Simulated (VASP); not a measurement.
# Rh (Immm) in VASP: further runs, part 3 of 3

VASP 6.6.1. Earlier steps stand in the parts before.

## 5. Single point, r2SCAN (strain +0.0050 x Voigt [0, 0, 0, 1, 0, 0])

The input, POSCAR:

```
Rh
1.0
    0.0000000000      1.9063038750      1.9063038750
    1.9015500000      0.0047538750      1.9015500000
    1.9015500000      1.9015500000      0.0047538750
Rh
1
Direct
    0.0000000000      0.0000000000      0.0000000000
```

The input, INCAR.step1:

```
SYSTEM = Rh
  PREC = Accurate
  ENCUT = 520
  ISMEAR = 0
  SIGMA = 0.15
  LREAL = .FALSE.
  LASPH = .TRUE.
  NELM = 100
  NBANDS = 14
  GGA = PE
  ALGO = Normal
  EDIFF = 1E-4
  LWAVE = .TRUE.
  LCHARG = .FALSE.
```

The input, INCAR.step2:

```
SYSTEM = Rh
  PREC = Accurate
  ENCUT = 520
  EDIFF = 1E-7
  ISMEAR = 0
  SIGMA = 0.15
  LREAL = .FALSE.
  LASPH = .TRUE.
  NELM = 100
  ALGO = Normal
  ISIF = 2
  LWAVE = .FALSE.
  LCHARG = .FALSE.
  METAGGA = R2SCAN
  LMIXTAU = .TRUE.
  NBANDS = 14
  ISTART = 1
```

The input, KPOINTS:

```
regular mesh
0
G
  22 22 22
  0 0 0
```

Potentials or basis: VASP PAW PBE potentials, release 64 (Rh_pv).

The run is started by

```
> cat potpaw_PBE.64/Rh_pv/POTCAR > POTCAR
> cp INCAR.step1 INCAR
> mpirun -np 1 vasp_std > vasp.out
> cp INCAR.step2 INCAR
> mpirun -np 1 vasp_std > vasp.out
```

OUTCAR:

```text
SYSTEM = Rh
   PREC = Accurate
   ENCUT = 520
   EDIFF = 1E-7
   ISMEAR = 0
   LREAL = .FALSE.
   LASPH = .TRUE.
   NELM = 100
   ISIF = 2
   METAGGA = R2SCAN
   ISTART = 1

 ion  position               nearest neighbor table
   1  0.000  0.000  0.000-

  LATTYP: Found a body centered orthorhombic cell.
 ALAT       =     2.6824748050
 B/A-ratio  =     1.0050125313
 C/A-ratio  =     1.4177579573

  Lattice vectors:

 A1 = (  -1.9015500000,   1.9015500000,   0.0047538750)
 A2 = (  -1.9015500000,  -1.9015500000,  -0.0047538750)
 A3 = (   1.9015500000,   0.0047538750,   1.9015500000)

Analysis of symmetry for initial positions (statically):
=====================================================================
 Subroutine PRICEL returns:
 Original cell was already a primitive cell.

 Routine SETGRP: Setting up the symmetry group for a
 body centered orthorhombic supercell.

 Subroutine GETGRP returns: Found  8 space group operations
 (whereof  8 operations were pure point group operations)
 out of a pool of  8 trial point group operations.

The static configuration has the point symmetry D_2h.

Analysis of symmetry for dynamics (positions and initial velocities):
=====================================================================
 Subroutine PRICEL returns:
 Original cell was already a primitive cell.

 Routine SETGRP: Setting up the symmetry group for a
 body centered orthorhombic supercell.

 Subroutine GETGRP returns: Found  8 space group operations
 (whereof  8 operations were pure point group operations)
 out of a pool of  8 trial point group operations.

The dynamic configuration has the point symmetry D_2h.

 Subroutine INISYM returns: Found  8 space group operations
 (whereof  8 operations are pure point group operations),
 and found     1 'primitive' translations

----------------------------------------------------------------------------------------

                                     Primitive cell

  volume of cell :      13.7515

  direct lattice vectors                    reciprocal lattice vectors
     0.000000000  1.906303875  1.906303875    -0.262943388  0.262287669  0.262287669
     1.901550000  0.004753875  1.901550000     0.262943388 -0.263602394  0.263602394
     1.901550000  1.901550000  0.004753875     0.262943388  0.263602394 -0.263602394

  length of vectors
     2.695920794  2.689202001  2.689202001     0.454674464  0.456192580  0.456192580

  position of ions in fractional coordinates (direct lattice)
     0.000000000  0.000000000  0.000000000

  ion indices of the primitive-cell ions
   primitive index   ion index
                 1           1

----------------------------------------------------------------------------------------

 KPOINTS: regular mesh

Automatic generation of k-mesh.
 Grid dimensions read from file:
 generate k-points for:   22   22   22

 Generating k-lattice:

  Cartesian coordinates                     Fractional coordinates (reciprocal lattice)
    -0.011951972  0.011922167  0.011922167     0.045454545 -0.000000000 -0.000000000
     0.011951972 -0.011981927  0.011981927     0.000000000  0.045454545  0.000000000
     0.011951972  0.011981927 -0.011981927     0.000000000  0.000000000  0.045454545

  Length of vectors
     0.020667021  0.020736026  0.020736026

  Shift w.r.t. Gamma in fractional coordinates (k-lattice)
     0.000000000  0.000000000  0.000000000

 Subroutine IBZKPT returns following result:
 ===========================================

 Found   1530 irreducible k-points:

 Following reciprocal coordinates:
            Coordinates               Weight
  0.000000  0.000000  0.000000      1.000000
  0.045455  0.000000  0.000000      4.000000
  0.090909  0.000000  0.000000      4.000000
  0.136364  0.000000 -0.000000      4.000000
  0.181818  0.000000 -0.000000      4.000000
  0.227273 -0.000000  0.000000      4.000000
[... 16 lines left out ...]
  0.454545  0.045455 -0.000000      8.000000
  0.500000  0.045455  0.000000      8.000000
 [... further k-points ...]
   k-points           NKPTS =   1530   k-points in BZ     NKDIM =   1530   number of bands    NBANDS=     14
   number of dos      NEDOS =    301   number of ions     NIONS =      1
   total plane-waves  NPLWV =   8000
   dimension x,y,z NGX =    20 NGY =   20 NGZ =   20
   dimension x,y,z NGXF=    40 NGYF=   40 NGZF=   40
   ions per type =               1
   NGX,Y,Z   is equivalent  to a cutoff of  12.33, 12.36, 12.36 a.u.
   NGXF,Y,Z  is equivalent  to a cutoff of  24.67, 24.73, 24.73 a.u.
 SYSTEM =  Rh
   PREC   = accura    normal or accurate (medium, high low for compatibility)
   ISTART =      1    job   : 0-new  1-cont  2-samecut
   ICHARG =      0    charge: 1-file 2-atom 10-const
   ISPIN  =      1    spin polarized calculation?
   LNONCOLLINEAR =      F non collinear calculations
   LSORBIT =      F    spin-orbit coupling
   LASPH  =      T    aspherical Exc in radial PAW
   ENCUT  =  520.0 eV  38.22 Ry    6.18 a.u.   5.01  5.00  5.00*2*pi/ulx,y,z
   NELM   =    100;   NELMIN=  2; NELMDL=  0     # of ELM steps
   EDIFF  = 0.1E-06   stopping-criterion for ELM
   LREAL  =      F    real-space projection
   EDIFFG = 0.1E-05   stopping-criterion for IOM
   NSW    =      0    number of steps for IOM
   IBRION =     -1    ionic relax: 0-MD 1-quasi-New 2-CG
   NFREE  =      0    steps in history (QN), initial steepest desc. (CG)
   ISIF   =      2    stress and relaxation
   ISYM   =      2    0-nonsym 1-usesym 2-fastsym
   POTIM  = 0.5000    time-step for ionic-motion
   TEBEG  =    0.0;   TEEND  =   0.0 temperature during run
   PSTRESS=    0.0 pullay stress
   NELECT =      15.0000    total number of electrons
   NUPDOWN=      -1.0000    fix difference up-down
   EMIN   =  10.00;   EMAX   =-10.00  energy-range for DOS
   EFERMI =   0.00;   METHOD = LEGACY
   ISMEAR =     0;   SIGMA  =   0.15  broadening in eV -4-tet -1-fermi 0-gaus
   EFERMI_NEDOS =   21; number of points for ismear=-14 and -15
   IALGO  =     38    algorithm
   IMIX   =      4    mixing-type and parameters
     AMIX     =   0.40;   BMIX     =  1.00
     AMIX_MAG =   1.60;   BMIX_MAG =  1.00
  volume/ion in A,a.u.               =      13.75        92.80
  Fermi-wavevector in a.u.,A,eV,Ry     =   1.685214  3.184593 38.639817  2.839946
  Thomas-Fermi vector in A             =   2.768098
   LORBIT       =      0    0 simple, 1 ext, 2 COOP (PROOUT), +10 PAW based schemes
   METAGGA = R2SCAN    functional components
   LHFCALC =     F    Hartree Fock is set to
   AEXX    =    0.0000 exact exchange contribution
   IVDW    =     0    specifies the selected vdW correction
   LEPSILON=     F    determine dielectric tensor
   LRPA    =     F    only Hartree local field effects (RPA)
 non-spin polarized calculation
 Gauss-broadening in eV      SIGMA  =   0.15
  energy-cutoff  :      520.00
  volume of cell :       13.75
 maximum number of plane-waves:       381
   NGX =  9   NGY =  9   NGZ =  9

 number of electron      15.0000007 magnetization

 Free energy of the ion-electron system (eV)
  ---------------------------------------------------
  ext. energy  EPLUGINS =         0.00000000
  ---------------------------------------------------
  free energy    TOTEN  =       -24.14439246 eV

  energy without entropy =      -24.12985340  energy(sigma->0) =      -24.13712293

 E-fermi :  11.7233     XC(G=0): -15.2041

 val. band max:       11.7219839532   @ k =  -0.1364   0.3636   0.2273
 cond. band min:      11.7234622610   @ k =  -0.2727   0.1364   0.0909
 fundamental gap:      0.0014783078
 Fermi energy:        11.7233449865

 k-point     1 :       0.0000    0.0000    0.0000
  band No.  band energies     occupation
      1     -36.0588      2.00000
      2     -36.0577      2.00000
      3     -36.0565      2.00000
      4       3.5509      2.00000
      5       8.5276      2.00000
      6       8.5581      2.00000
      7       8.5903      2.00000
      8      10.6587      2.00000
      9      10.6589      2.00000
     10      28.4454      0.00000
     11      29.1156      0.00000
     12      34.1133      0.00000
     13      34.1969      0.00000
     14      34.2803      0.00000
[... 377 lines left out ...]
      1     -36.8329      2.00000
      2     -36.1749      2.00000
      3     -36.1675      2.00000
      4       5.4609      2.00000
      5       8.3988      2.00000
      6       8.5028      2.00000
      7      11.5298      1.93192
      8      12.3085      0.00000
      9      13.3891      0.00000
     10      20.8079      0.00000
     11      28.1430      0.00000
     12      29.1150      0.00000
     13      33.8462      0.00000
     14      33.9231      0.00000

 [... further k-points ...]

------------------------ aborting loop because EDIFF is reached ----------------------------------------

  FORCE on cell =-STRESS in cart. coord.  units (eV):
  Direction    XX          YY          ZZ          XY          YZ          ZX
  --------------------------------------------------------------------------------------
  -------------------------------------------------------------------------------------
  Total        0.0494210      0.0505777      0.0505777     -0.0000000     -0.0863754      0.0000000
  in kB        5.7579964      5.8927680      5.8927680     -0.0000000    -10.0635265      0.0000000
  external PRESSURE =       5.8478441 kB  Pullay stress =       0.0000000 kB

 VOLUME and BASIS-vectors are now :
 -----------------------------------------------------------------------------
  energy-cutoff  :      520.00
  volume of cell :       13.75
      direct lattice vectors                 reciprocal lattice vectors
     0.000000000  1.906303875  1.906303875    -0.262943388  0.262287669  0.262287669
     1.901550000  0.004753875  1.901550000     0.262943388 -0.263602394  0.263602394
     1.901550000  1.901550000  0.004753875     0.262943388  0.263602394 -0.263602394

 POSITION                                       TOTAL-FORCE (eV/Angst)
 -----------------------------------------------------------------------------------
      0.00000      0.00000      0.00000         0.000000      0.000000      0.000000
 -----------------------------------------------------------------------------------
    total drift:                                0.000000      0.000000      0.000000

  FREE ENERGIE OF THE ION-ELECTRON SYSTEM (eV)
  ---------------------------------------------------
  free  energy   TOTEN  =       -24.1443924595 eV

  energy  without entropy=      -24.1298533957  energy(sigma->0) =      -24.13712293
```

OSZICAR.step1:

```text
N       E                     dE             d eps       ncg     rms          rms(c)
DAV:   1     0.120141696617E+03    0.12014E+03   -0.87988E+03 43028   0.115E+03
DAV:   2    -0.618697961362E+01   -0.12633E+03   -0.12071E+03 47460   0.341E+02
DAV:   3    -0.775283037322E+01   -0.15659E+01   -0.15631E+01 51150   0.417E+01
DAV:   4    -0.775863207484E+01   -0.58017E-02   -0.58014E-02 48930   0.260E+00
DAV:   5    -0.775868347558E+01   -0.51401E-04   -0.51402E-04 50322   0.216E-01    0.101E+01
DAV:   6    -0.728049933665E+01    0.47818E+00   -0.80215E-01 45354   0.124E+01    0.355E+00
DAV:   7    -0.726399692344E+01    0.16502E-01   -0.17554E-02 49998   0.163E+00    0.167E+00
DAV:   8    -0.726066397878E+01    0.33329E-02   -0.33292E-03 45282   0.775E-01    0.207E-01
DAV:   9    -0.726052397366E+01    0.14001E-03   -0.88807E-05 29112   0.133E-01    0.111E-02
DAV:  10    -0.726052460733E+01   -0.63367E-06   -0.58361E-06 21786   0.300E-02
   1 F= -.72605246E+01 E0= -.72529735E+01  d E =-.151022E-01
```

Run time: 24 min. Hardware: 1 thread of Intel Xeon 8259CL, shared host; peak memory 0.36 GiB.

Results:

```yaml
Free_energy: -24.1444 eV
Pressure: 0.6 GPa
Band_gap_on_the_k_mesh: zero (an odd number of electrons rules out a gap without spin polarisation)
```

Stress tensor (GPa, compression positive):
```
 0.58  0.00  0.00
 0.00  0.59 -1.01
 0.00 -1.01  0.59
```

Caveat: the cell differs from its parent crystal (strain +0.0050 x Voigt [0, 0, 0, 1, 0, 0]); the PAW data sets were made with another functional, which shifts forces and pressure a little.

## 6. Summary

| cell | gap on the mesh (eV) | pressure (GPa) |
| --- | --- | --- |
| a = 2.699, b = 2.689, c = 2.689 Å, angles 59.8, 59.9, 59.9°, 1 atom | none | 0.7 |
| a = 2.693, b = 2.689, c = 2.689 Å, angles 59.9°, 1 atom | none | 0.7 |
| a = 2.676, b = 2.689, c = 2.689 Å, angles 60.3, 60.2, 60.2°, 1 atom | none | 0.8 |
| a = 2.696, b = 2.689, c = 2.689 Å, angles 59.8, 59.9, 59.9°, 1 atom | none | 0.6 |

Alike in all rows: task single point; level r2SCAN; potentials or basis VASP PAW PBE potentials, release 64 (Rh_pv); no spin polarisation; k mesh 22 × 22 × 22; cutoff (eV) 520; smearing gaussian 0.15 eV.

Caveats: the PAW data sets were made with another functional, which shifts forces and pressure a little.

Total energies depend on the potentials used, so only differences within one code and one set of settings carry meaning.
